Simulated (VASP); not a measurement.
# C41O in VASP: notebook, part 2 of 2

VASP 6.6.1.

### 3 Single point, PBE+D3(BJ)

INCAR reads:

```
PREC = Accurate
ENCUT = 520
EDIFF = 1E-7
ISMEAR = 0
SIGMA = 0.05
LREAL = Auto
LASPH = T
NELM = 60
ALGO = Normal
ISIF = 2
LWAVE = F
LCHARG = F
LDIPOL = T
IDIPOL = 3
DIPOL = 0.5 0.5 0.285
GGA = PE
IVDW = 12
NBANDS = 112
LUSENCCL = F
```

KPOINTS reads:

```
regular mesh
0
Gamma
  4 4 1
```

POSCAR reads:

```
C41O
1.0
    7.2946484380      0.0000000000      0.0000000000
   -3.3317658956      7.8620301879      0.0000000000
    0.0000000000      0.0000000000     23.5809581711
C O
41 1
Direct
    0.2500899670      0.1666966556      0.1696283913
    0.2500899670      0.6666966556      0.1696283913
    0.7500899670      0.1666966556      0.1696283913
    0.7500899670      0.6666966556      0.1696283913
    0.2499100331      0.3333033444      0.1696283913
    0.2499100331      0.8333033444      0.1696283913
    0.7499100330      0.3333033444      0.1696283913
    0.7499100331      0.8333033444      0.1696283913
    0.2500899670      0.4166966557      0.2218942371
    0.2500899670      0.9166966557      0.2218942371
    0.7500899670      0.4166966557      0.2218942371
    0.7500899670      0.9166966557      0.2218942371
    0.2499100331      0.0833033444      0.2218942371
    0.2499100331      0.5833033444      0.2218942371
    0.7499100331      0.0833033444      0.2218942371
    0.7499100331      0.5833033444      0.2218942371
    0.2500106166      0.1676584830      0.2741412246
    0.2500106166      0.6676584830      0.2741412246
    0.7500106166      0.1676584830      0.2741412246
    0.7500106166      0.6676584830      0.2741412246
    0.2499893834      0.3323415170      0.2741412246
    0.2499893834      0.8323415170      0.2741412246
    0.7499893834      0.3323415170      0.2741412246
    0.7499893834      0.8323415170      0.2741412246
    0.2500643137      0.4183240206      0.3266192408
    0.2500643137      0.9183240206      0.3266192408
    0.7500643137      0.4183240206      0.3266192408
    0.7500643137      0.9183240206      0.3266192408
    0.2499356863      0.0816759794      0.3266192408
    0.2499356863      0.5816759794      0.3266192408
    0.7499356863      0.0816759794      0.3266192408
    0.7499356863      0.5816759794      0.3266192408
    0.2498811848      0.1772167637      0.3744953071
    0.2498811848      0.6772167637      0.3744953071
    0.7498811848      0.1772167637      0.3744953071
    0.7498811848      0.6772167637      0.3744953071
    0.2501188152      0.3227832363      0.3744953071
    0.2501188152      0.8227832363      0.3744953071
    0.7501188152      0.3227832363      0.3744953071
    0.7501188152      0.8227832363      0.3744953071
    0.2498811848      0.4272167637      0.5504847630
    0.2498811848      0.4272167637      0.5017166005
```

Potentials or basis: VASP PAW PBE potentials, release 64 (C, O).

Launch:

```sh
> cat potpaw_PBE.64/C/POTCAR potpaw_PBE.64/O/POTCAR > POTCAR
> mpirun -np 1 vasp_std > vasp.out
```

OUTCAR:

```text
PREC = Accurate
   ENCUT = 520
   EDIFF = 1E-7
   ISMEAR = 0
   LREAL = Auto
   LASPH = T
   NELM = 60
   ISIF = 2
   GGA = PE
   IVDW = 12
 IVDW          = 12

 ion  position               nearest neighbor table
   1  0.250  0.167  0.170-  13 1.42   5 1.42
   2  0.250  0.667  0.170-  14 1.42   6 1.42
   3  0.750  0.167  0.170-  15 1.42   7 1.42
   4  0.750  0.667  0.170-  16 1.42   8 1.42
   5  0.250  0.333  0.170-   9 1.42   1 1.42
   6  0.250  0.833  0.170-  10 1.42   2 1.42
   7  0.750  0.333  0.170-  11 1.42   3 1.42
   8  0.750  0.833  0.170-  12 1.42   4 1.42
   9  0.250  0.417  0.222-   5 1.42  14 1.42  21 1.43
  10  0.250  0.917  0.222-   6 1.42  13 1.42  22 1.43
  11  0.750  0.417  0.222-   7 1.42  16 1.42  23 1.43
  12  0.750  0.917  0.222-   8 1.42  15 1.42  24 1.43
  13  0.250  0.083  0.222-   1 1.42  10 1.42  17 1.43
  14  0.250  0.583  0.222-   2 1.42   9 1.42  18 1.43
[... 16 lines left out ...]
  31  0.750  0.082  0.327-  35 1.39  28 1.40  19 1.44
  32  0.750  0.582  0.327-  36 1.39  27 1.40  20 1.44
  33  0.250  0.177  0.374-  37 1.24  29 1.39
  34  0.250  0.677  0.374-  38 1.24  30 1.39
  35  0.750  0.177  0.374-  39 1.24  31 1.39
  36  0.750  0.677  0.374-  40 1.24  32 1.39
  37  0.250  0.323  0.374-  33 1.24  25 1.39
  38  0.250  0.823  0.374-  34 1.24  26 1.39
  39  0.750  0.323  0.374-  35 1.24  27 1.39
  40  0.750  0.823  0.374-  36 1.24  28 1.39
  41  0.250  0.427  0.550-  42 1.15
  42  0.250  0.427  0.502-  41 1.15

  LATTYP: Found a simple monoclinic cell.
 ALAT       =     7.2946484380
 B/A-ratio  =     3.2326380595
 C/A-ratio  =     1.1705654015
 COS(beta)  =    -0.3901884672

  Lattice vectors:

 A1 = (   7.2946484380,   0.0000000000,   0.0000000000)
 A2 = (   0.0000000000,   0.0000000000, -23.5809581711)
 A3 = (  -3.3317658956,   7.8620301879,   0.0000000000)

Analysis of symmetry for initial positions (statically):
[... 215 lines left out ...]
   GGA     = PE    functional components
   LHFCALC =     F    Hartree Fock is set to
   AEXX    =    0.0000 exact exchange contribution
   IVDW    =    12    specifies the selected vdW correction
   LEPSILON=     F    determine dielectric tensor
   LRPA    =     F    only Hartree local field effects (RPA)
 non-spin polarized calculation
 Gauss-broadening in eV      SIGMA  =   0.05
  energy-cutoff  :      520.00
  volume of cell :     1352.39
 maximum number of plane-waves:     36453
   NGX = 27   NGY = 31   NGZ = 87

 dipolmoment           0.000000      0.000000      0.121942 electrons x Angstroem

 number of electron     169.9999997 magnetization

 dipolmoment           0.000000      0.000000     -0.288976 electrons x Angstroem

 Free energy of the ion-electron system (eV)
  ---------------------------------------------------
  ext. energy  EPLUGINS =         0.00000000
  ---------------------------------------------------
  free energy    TOTEN  =      -344.84579604 eV

  energy without entropy =     -344.82971131  energy(sigma->0) =     -344.83775368

 E-fermi :  -3.2481     XC(G=0):  -3.7235

 val. band max:       -3.2514442950   @ k =   0.5000   0.2500   0.0000
 cond. band min:      -3.2418193252   @ k =  -0.2500   0.2500   0.0000
 fundamental gap:      0.0096249698
 Fermi energy:        -3.2481223951

 k-point     1 :       0.0000    0.0000    0.0000
  band No.  band energies     occupation
      1     -26.9523      2.00000
      2     -22.0141      2.00000
      3     -21.7344      2.00000
      4     -20.6410      2.00000
      5     -20.5162      2.00000
      6     -20.3800      2.00000
[... 989 lines left out ...]
     96      -0.3261      0.00000
     97      -0.3255      0.00000
 [bands above 97 left out]

------------------------ aborting loop because EDIFF is reached ----------------------------------------

 vacuum level on the upper side and lower side of the slab       (xc-potential included)        -0.452         0.441

 Edisp (eV)   -4.74791

 E8    (eV) :    -1.4120

  FORCE on cell =-STRESS in cart. coord.  units (eV):
  Direction    XX          YY          ZZ          XY          YZ          ZX
  --------------------------------------------------------------------------------------
  -------------------------------------------------------------------------------------
  Total      -0.00856    -5.61285   -10.70452     2.34868     0.06053    -0.02797
  in kB      -0.01014    -6.64957   -12.68169     2.78250     0.07171    -0.03313
  external pressure =       -6.45 kB  Pullay stress =        0.00 kB

 VOLUME and BASIS-vectors are now :
 -----------------------------------------------------------------------------
  energy-cutoff  :      520.00
  volume of cell :     1352.39
      direct lattice vectors                 reciprocal lattice vectors
     7.294648438  0.000000000  0.000000000     0.137086798  0.058094552 -0.000000000
    -3.331765896  7.862030188  0.000000000     0.000000000  0.127193610  0.000000000
     0.000000000  0.000000000 23.580958171     0.000000000 -0.000000000  0.042407098

 POSITION                                       TOTAL-FORCE (eV/Angst)
 -----------------------------------------------------------------------------------
      1.26892      1.31057      4.00000        -2.577386      6.080318      1.102091
     -0.39696      5.24159      4.00000        -2.575642      6.076560      1.102864
      4.91625      1.31057      4.00000        -2.576261      6.078488      1.103240
      3.25037      5.24159      4.00000        -2.576581      6.078374      1.103226
      0.71252      2.62044      4.00000         2.577485     -6.080557      1.102467
     -0.95337      6.55146      4.00000         2.575582     -6.076340      1.102481
[... 34 lines left out ...]
      0.39941      3.35879     12.98096        -0.001794     -0.002991     -0.727304
      0.39941      3.35879     11.83096        -0.011456      0.032941      0.765631
 -----------------------------------------------------------------------------------
    total drift:                               -0.000983      0.000985     -0.078454

  FREE ENERGIE OF THE ION-ELECTRON SYSTEM (eV)
  ---------------------------------------------------
  free  energy   TOTEN  =      -349.5937052796 eV

  energy  without entropy=     -349.5776205532  energy(sigma->0) =     -349.58566292

 vacuum level on the upper side and lower side of the slab         2.340         3.256
```

OSZICAR:

```text
N       E                     dE             d eps       ncg     rms          rms(c)
DAV:   1     0.142953759192E+04    0.14295E+04   -0.67976E+04  2352   0.119E+03
DAV:   2    -0.118064176146E+03   -0.15476E+04   -0.14965E+04  3224   0.286E+02
DAV:   3    -0.362059142523E+03   -0.24399E+03   -0.24082E+03  2528   0.116E+02
[... 20 lines left out ...]
DAV:  24    -0.344845791748E+03   -0.72792E-05   -0.17931E-07  1816   0.744E-04    0.486E-04
DAV:  25    -0.344845795402E+03   -0.36542E-05   -0.14440E-07  1832   0.584E-04    0.252E-04
DAV:  26    -0.344845795868E+03   -0.46617E-06   -0.22086E-08  1584   0.315E-04    0.142E-04
DAV:  27    -0.344845796030E+03   -0.16219E-06   -0.20021E-08  1544   0.242E-04    0.119E-04
DAV:  28    -0.344845796041E+03   -0.10412E-07   -0.66285E-09  1496   0.140E-04
   1 F= -.34959371E+03 E0= -.34958566E+03  d E =-.160847E-01
```

It took 3.3 min on 1 × NVIDIA H100 80GB with 1 thread of AMD EPYC 7R13 (Zen 3), shared host; peak memory 2.4 GiB.

Results:

- Free energy: -349.5937 eV
- Largest force: 6.696 eV/Å
- Band gap on the k mesh: 0.01 eV (least direct gap 0.03 eV)
- Dispersion energy per atom: -0.113 eV

Forces in eV/Å, atoms in the order of the input:
```
C   -2.577  6.080  1.102
C   -2.576  6.077  1.103
C   -2.576  6.078  1.103
C   -2.577  6.078  1.103
C    2.577 -6.081  1.102
C    2.576 -6.076  1.102
C    2.576 -6.078  1.103
C    2.577 -6.078  1.103
C   -0.162  0.381 -1.155
C   -0.162  0.381 -1.157
C   -0.162  0.381 -1.156
C   -0.162  0.381 -1.157
C    0.160 -0.377 -1.156
C    0.162 -0.381 -1.156
C    0.162 -0.381 -1.157
C    0.162 -0.381 -1.157
C    0.007 -0.015  0.010
C    0.001 -0.002  0.015
C    0.002 -0.005  0.016
C    0.002 -0.005  0.016
C    0.000  0.000  0.013
C   -0.002  0.004  0.017
C   -0.002  0.005  0.016
C   -0.002  0.005  0.016
C   -0.002  0.031  0.028
C    0.002  0.021 -0.010
C    0.001  0.022 -0.010
C    0.001  0.023 -0.011
C   -0.014  0.006 -0.014
C    0.001 -0.028  0.000
C   -0.001 -0.023 -0.010
C   -0.002 -0.023 -0.010
C    0.028 -0.063  0.080
C    0.023 -0.050  0.030
C    0.036 -0.078  0.050
C    0.034 -0.080  0.051
C   -0.002  0.002 -0.062
C   -0.027  0.060  0.056
C   -0.034  0.080  0.052
C   -0.035  0.078  0.050
C   -0.002 -0.003 -0.727
O   -0.011  0.033  0.766
```

Levels at points of the mesh, in eV from the valence-band top:
| k point | band 81 | band 82 | band 83 | band 84 | band 85 | band 86 | band 87 | band 88 | band 89 | band 90 |
| --- | --- | --- | --- | --- | --- | --- | --- | --- | --- | --- |
| (0.00, 0.00, 0.00) | -0.94 | -0.87 | -0.80 | -0.20 | -0.02 | 0.04 | 0.58 | 0.64 | 0.74 | 0.95 |
| (0.50, 0.00, 0.00) | -1.25 | -0.91 | -0.91 | -0.14 | -0.13 | 0.24 | 0.24 | 0.83 | 0.86 | 1.07 |
| (0.00, 0.50, 0.00) | -1.32 | -1.03 | -1.03 | -1.02 | -1.02 | 0.58 | 0.58 | 0.60 | 0.61 | 1.46 |
| (0.50, 0.50, 0.00) | -1.21 | -1.11 | -1.11 | -0.76 | -0.76 | 0.48 | 0.48 | 0.70 | 0.70 | 1.36 |

### 4 Single point, PBE+D3(BJ)

INCAR reads:

```
SYSTEM = C41O
  PREC = Accurate
  ENCUT = 520
  EDIFF = 1E-6
  ISMEAR = 0
  SIGMA = 0.05
  LREAL = Auto
  LASPH = .TRUE.
  NELM = 60
  ALGO = Normal
  ISIF = 2
  LWAVE = .FALSE.
  LCHARG = .TRUE.
  LDIPOL = .TRUE.
  IDIPOL = 3
  DIPOL = 0.5 0.5 0.285
  GGA = PE
  IVDW = 12
  LELF = .TRUE.
  LVHAR = .TRUE.
  LVACPOTAV = .TRUE.
  NBANDS = 112
  LUSENCCL = .FALSE.
```

KPOINTS reads:

```
regular mesh
0
G
  4 4 1
  0 0 0
```

Edit POSCAR of step 3 so:

```diff
@@ -48,3 +48,3 @@
     0.7501188152      0.8227832363      0.3744953071
-    0.2498811848      0.4272167637      0.5504847630
-    0.2498811848      0.4272167637      0.5017166005
+    0.4998811848      0.1772167637      0.5504847630
+    0.4998811848      0.1772167637      0.5017166005
```

Launch:

```sh
> cat potpaw_PBE.64/C/POTCAR potpaw_PBE.64/O/POTCAR > POTCAR
> mpirun -np 1 vasp_std > vasp.out
```

Run time: 3.7 min. Hardware: 1 × NVIDIA H100 80GB with 1 thread of AMD EPYC 7R13 (Zen 3), shared host; peak memory 2.4 GiB.

Results (log left out):

| Item | Value |
| --- | --- |
| Free energy | -349.6008 eV |
| Largest force | 6.693 eV/Å |
| Band gap on the k mesh | 0.01 eV (least direct gap 0.03 eV) |
| Dispersion energy per atom | -0.113 eV |

Forces in eV/Å, atoms in the order of the input:
```
C   -2.574  6.078  1.103
C   -2.577  6.075  1.103
C   -2.576  6.078  1.103
C   -2.576  6.076  1.104
C    2.574 -6.077  1.103
C    2.576 -6.075  1.103
C    2.576 -6.078  1.103
C    2.576 -6.075  1.103
C   -0.160  0.379 -1.156
C   -0.162  0.380 -1.157
C   -0.162  0.379 -1.156
C   -0.162  0.380 -1.158
C    0.160 -0.380 -1.156
C    0.162 -0.380 -1.157
C    0.160 -0.379 -1.156
C    0.161 -0.380 -1.158
C    0.002 -0.003  0.015
C    0.002 -0.004  0.017
C    0.001 -0.006  0.012
C    0.002 -0.004  0.017
C   -0.003  0.008  0.014
C   -0.002  0.004  0.016
C   -0.004  0.004  0.012
C   -0.002  0.004  0.017
C    0.003  0.009 -0.009
C    0.001  0.022 -0.006
C    0.006  0.011  0.001
C    0.003  0.021 -0.010
C    0.001 -0.019  0.005
C   -0.003 -0.020 -0.010
C   -0.006 -0.009  0.000
C   -0.001 -0.019 -0.010
C    0.018 -0.064  0.025
C    0.035 -0.074  0.050
C    0.039 -0.065  0.033
C    0.034 -0.079  0.047
C   -0.029  0.074  0.058
C   -0.034  0.074  0.045
C   -0.020  0.072  0.029
C   -0.035  0.079  0.048
C    0.007 -0.004 -0.735
O   -0.012 -0.012  0.748
```

Levels at points of the mesh, in eV from the valence-band top:
```tsv
k point	band 83	band 84	band 85	band 86	band 87	band 88
(0.00, 0.00, 0.00)	-0.80	-0.20	-0.02	0.04	0.58	0.64
(0.50, 0.00, 0.00)	-0.91	-0.14	-0.14	0.24	0.25	0.83
(0.00, 0.50, 0.00)	-1.03	-1.02	-1.02	0.58	0.58	0.61
(0.50, 0.50, 0.00)	-1.11	-0.76	-0.76	0.48	0.48	0.70
```

### 5 The runs side by side

| cell | gap on the mesh (eV) | largest force (eV/Å) |
| --- | --- | --- |
| as given, atomic positions A | 0.01 | 6.70 |
| as given, atomic positions B | 0.01 | 6.70 |
| as given, atomic positions C | 0.01 | 6.69 |

Alike in all rows: task single point; level PBE+D3(BJ); potentials or basis VASP PAW PBE potentials, release 64 (C, O); no spin polarisation; k mesh 4 × 4 × 1; cutoff (eV) 520; smearing gaussian 0.05 eV.

Absolute energies hang on the potentials; compare differences alone.
